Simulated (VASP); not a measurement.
# NaCl (Pm-3m) in VASP: electric field gradients with LDA

Aim: the electric field gradients of NaCl with LDA.

All numbers are computed with VASP 6.6.1; they aren't measurements. Logs are shortened: lines on timing, memory, paths and dates and some standing lists are left out, and cuts for length are marked.

## 1. The cell of the first run

Symmetry: Pm-3m, No. 221, cubic system. The conventional cell has a = 2.860 Å, b = 2.860 Å, c = 2.860 Å, α = 90.00°, β = 90.00°, γ = 90.00°. Na (site symmetry m-3m) has 8 Cl at 2.48 Å and 6 Na at 2.86 Å within 3.3 Å. Within 3.3 Å of Cl (site symmetry m-3m) lie 8 Na at 2.48 Å and 6 Cl at 2.86 Å.

## 2. Electric field gradients, LDA

INCAR

```
PREC     = Accurate       # precision mode
ENCUT    = 400            # plane-wave cutoff, eV
EDIFF    = 1E-8           # SCF threshold, eV
ISMEAR   = -1             # smearing method
SIGMA    = 0.02           # smearing width, eV
LREAL    = F              # projectors in reciprocal space
LASPH    = T              # aspherical terms in the spheres
NELM     = 120            # most SCF steps
ALGO     = Normal         # electronic algorithm
ISIF     = 2              # what is computed and relaxed
LWAVE    = F              # write WAVECAR
LCHARG   = F              # write CHGCAR
GGA      = CA             # functional
LEFG     = T            
NBANDS   = 14             # bands
GGA_COMPAT= F
```

KPOINTS

```
regular mesh
0
Gamma
  10 10 10
```

POSCAR

```
NaCl
1.0
    2.8600000000      0.0000000000      0.0000000000
    0.0000000000      2.8600000000      0.0000000000
    0.0000000000      0.0000000000      2.8600000000
Na Cl
1 1
Direct
    0.0000000000      0.0000000000      0.0000000000
    0.5000000000      0.5000000000      0.5000000000
```

Potentials or basis: VASP PAW LDA potentials, release 64 (Na_pv, Cl).

Started as:

```console
$ cat potpaw_LDA.64/Na_pv/POTCAR potpaw_LDA.64/Cl/POTCAR > POTCAR
$ mpirun -np 1 vasp_std > vasp.out
```

OUTCAR:

```text
PREC = Accurate
   ENCUT = 400
   EDIFF = 1E-8
   ISMEAR = -1
   LREAL = F
   LASPH = T
   NELM = 120
   ISIF = 2
   GGA = CA

 ion  position               nearest neighbor table
   1  0.000  0.000  0.000-   2 2.48   2 2.48   2 2.48   2 2.48   2 2.48   2 2.48   2 2.48   2 2.48

   2  0.500  0.500  0.500-   1 2.48   1 2.48   1 2.48   1 2.48   1 2.48   1 2.48   1 2.48   1 2.48

  LATTYP: Found a simple cubic cell.
 ALAT       =     2.8600000000

  Lattice vectors:

 A1 = (   2.8600000000,   0.0000000000,   0.0000000000)
 A2 = (   0.0000000000,   2.8600000000,   0.0000000000)
 A3 = (   0.0000000000,   0.0000000000,   2.8600000000)

Analysis of symmetry for initial positions (statically):
=====================================================================
 Subroutine PRICEL returns:
 Original cell was already a primitive cell.

 Routine SETGRP: Setting up the symmetry group for a
 simple cubic supercell.

 Subroutine GETGRP returns: Found 48 space group operations
 (whereof 48 operations were pure point group operations)
 out of a pool of 48 trial point group operations.

The static configuration has the point symmetry O_h .

Analysis of symmetry for dynamics (positions and initial velocities):
=====================================================================
 Subroutine PRICEL returns:
 Original cell was already a primitive cell.

 Routine SETGRP: Setting up the symmetry group for a
 simple cubic supercell.

 Subroutine GETGRP returns: Found 48 space group operations
 (whereof 48 operations were pure point group operations)
 out of a pool of 48 trial point group operations.

The dynamic configuration has the point symmetry O_h .

 Subroutine INISYM returns: Found 48 space group operations
 (whereof 48 operations are pure point group operations),
 and found     1 'primitive' translations

----------------------------------------------------------------------------------------

                                     Primitive cell

  volume of cell :      23.3937

  direct lattice vectors                    reciprocal lattice vectors
     2.860000000  0.000000000  0.000000000     0.349650350  0.000000000  0.000000000
     0.000000000  2.860000000  0.000000000     0.000000000  0.349650350  0.000000000
     0.000000000  0.000000000  2.860000000     0.000000000  0.000000000  0.349650350

  length of vectors
[... 138 lines left out ...]
  band No.  band energies     occupation
      1     -16.0968      2.00000
      2     -16.0968      2.00000
      3     -16.0968      2.00000
      4     -10.3001      2.00000
      5       5.3619      2.00000
      6       5.3619      2.00000
      7       5.3619      2.00000
      8      13.0410      0.00000
      9      13.0410      0.00000
     10      13.6557      0.00000
     11      24.4076      0.00000
     12      24.4076      0.00000
     13      24.4076      0.00000
     14      28.6532      0.00000
[... 377 lines left out ...]
      1     -16.3785      2.00000
      2     -16.1084      2.00000
      3     -16.0951      2.00000
      4      -9.0946      2.00000
      5       1.4515      2.00000
      6       5.0164      2.00000
      7       5.0462      2.00000
      8      15.4158      0.00000
      9      15.6401      0.00000
     10      17.8217      0.00000
     11      18.9607      0.00000
     12      21.1276      0.00000
     13      22.9820      0.00000
     14      25.0511      0.00000

 [... further k-points ...]

------------------------ aborting loop because EDIFF is reached ----------------------------------------

  FORCE on cell =-STRESS in cart. coord.  units (eV):
  Direction    XX          YY          ZZ          XY          YZ          ZX
  --------------------------------------------------------------------------------------
  -------------------------------------------------------------------------------------
  Total        7.9010753      7.9010753      7.9010753     -0.0000000     -0.0000000      0.0000000
  in kB      541.1263517    541.1263517    541.1263517     -0.0000000     -0.0000000      0.0000000
  external PRESSURE =     541.1263517 kB  Pullay stress =       0.0000000 kB

 VOLUME and BASIS-vectors are now :
 -----------------------------------------------------------------------------
  energy-cutoff  :      400.00
  volume of cell :       23.39
      direct lattice vectors                 reciprocal lattice vectors
     2.860000000  0.000000000  0.000000000     0.349650350  0.000000000  0.000000000
     0.000000000  2.860000000  0.000000000     0.000000000  0.349650350  0.000000000
     0.000000000  0.000000000  2.860000000     0.000000000  0.000000000  0.349650350

 POSITION                                       TOTAL-FORCE (eV/Angst)
 -----------------------------------------------------------------------------------
      0.00000      0.00000      0.00000         0.000000      0.000000      0.000000
      1.43000      1.43000      1.43000         0.000000      0.000000      0.000000
 -----------------------------------------------------------------------------------
    total drift:                                0.000000      0.000000      0.000000

  FREE ENERGIE OF THE ION-ELECTRON SYSTEM (eV)
  ---------------------------------------------------
  free  energy   TOTEN  =        -5.5282624027 eV

  energy  without entropy=       -5.5282624027  energy(sigma->0) =       -5.52826240

 Electric field gradients (V/A^2)
---------------------------------------------------------------------
 ion       V_xx      V_yy      V_zz      V_xy      V_xz      V_yz
---------------------------------------------------------------------
   1       0.000    -0.000     0.000     0.000    -0.000    -0.000
   2       0.000    -0.000     0.000     0.000    -0.000    -0.000
---------------------------------------------------------------------

 Electric field gradients after diagonalization (V/A^2)
 (convention: |V_zz| > |V_xx| > |V_yy|)
----------------------------------------------------------------------
 ion       V_xx      V_yy      V_zz     asymmetry (V_yy - V_xx)/ V_zz
----------------------------------------------------------------------
   1       0.000    -0.000     0.000      -0.398
   2       0.000    -0.000     0.000      -0.255
----------------------------------------------------------------------

           NMR quadrupolar parameters

 Cq : quadrupolar parameter    Cq=e*Q*V_zz/h
 eta: asymmetry parameters     (V_yy - V_xx)/ V_zz
 Q  : nuclear electric quadrupole moment in mb (millibarn)
----------------------------------------------------------------------
 ion       Cq(MHz)       eta       Q (mb)
----------------------------------------------------------------------
   1       0.000      -0.398       1.000
   2       0.000      -0.255       1.000
----------------------------------------------------------------------
```

OSZICAR:

```text
N       E                     dE             d eps       ncg     rms          rms(c)
DAV:   1     0.915331424785E+02    0.91533E+02   -0.61697E+03  1596   0.102E+03
DAV:   2    -0.128592840602E+01   -0.92819E+02   -0.86548E+02  1814   0.280E+02
DAV:   3    -0.580040959547E+01   -0.45145E+01   -0.44976E+01  1940   0.580E+01
DAV:   4    -0.584288147557E+01   -0.42472E-01   -0.42464E-01  1892   0.585E+00
DAV:   5    -0.584345196588E+01   -0.57049E-03   -0.57048E-03  2006   0.699E-01    0.589E+00
DAV:   6    -0.558501505259E+01    0.25844E+00   -0.22451E-01  2236   0.598E+00    0.397E+00
DAV:   7    -0.553197213411E+01    0.53043E-01   -0.10760E-01  2220   0.338E+00    0.179E+00
DAV:   8    -0.552840693312E+01    0.35652E-02   -0.95858E-03  1778   0.104E+00    0.254E-01
DAV:   9    -0.552826508624E+01    0.14185E-03   -0.31551E-04  2068   0.294E-01    0.533E-02
DAV:  10    -0.552826280491E+01    0.22813E-05   -0.29341E-05  2106   0.103E-01    0.986E-03
DAV:  11    -0.552826246497E+01    0.33994E-06   -0.46673E-06  1978   0.276E-02    0.689E-03
DAV:  12    -0.552826240671E+01    0.58260E-07   -0.17045E-07  1912   0.375E-03    0.192E-03
DAV:  13    -0.552826240272E+01    0.39879E-08   -0.28688E-08  1904   0.106E-03
   1 F= -.55282624E+01 E0= -.55282624E+01  d E =-.223620E-13
```

stdout:

```text
POSCAR found type information on POSCAR NaCl
 POSCAR found :  2 types and       2 ions
 scaLAPACK will be used
 LDA part: xc-table for (Slater(with rela. corr.)+CA(PZ))
 , standard interpolation
 POSCAR, INCAR and KPOINTS ok, starting setup
 FFT: planning ... GRIDC
 FFT: planning ... GRID_SOFT
 FFT: planning ... GRID
 WAVECAR not read
 entering main loop
ion   1

ion   2
```

Wall time 15 s (1 thread of Intel Xeon Platinum 8259CL at 2.50GHz (Skylake/Cascade Lake), shared host); peak memory 0.12 GiB.

What came out:

```
Free energy                             : -5.5283 eV
Pressure                                : 54.1 GPa
Band gap on the k mesh                  : 4.04 eV
Largest electric field gradient by atom : under 0.05 V/Å² on every atom
```

Caveat: the cell stands under pressure.
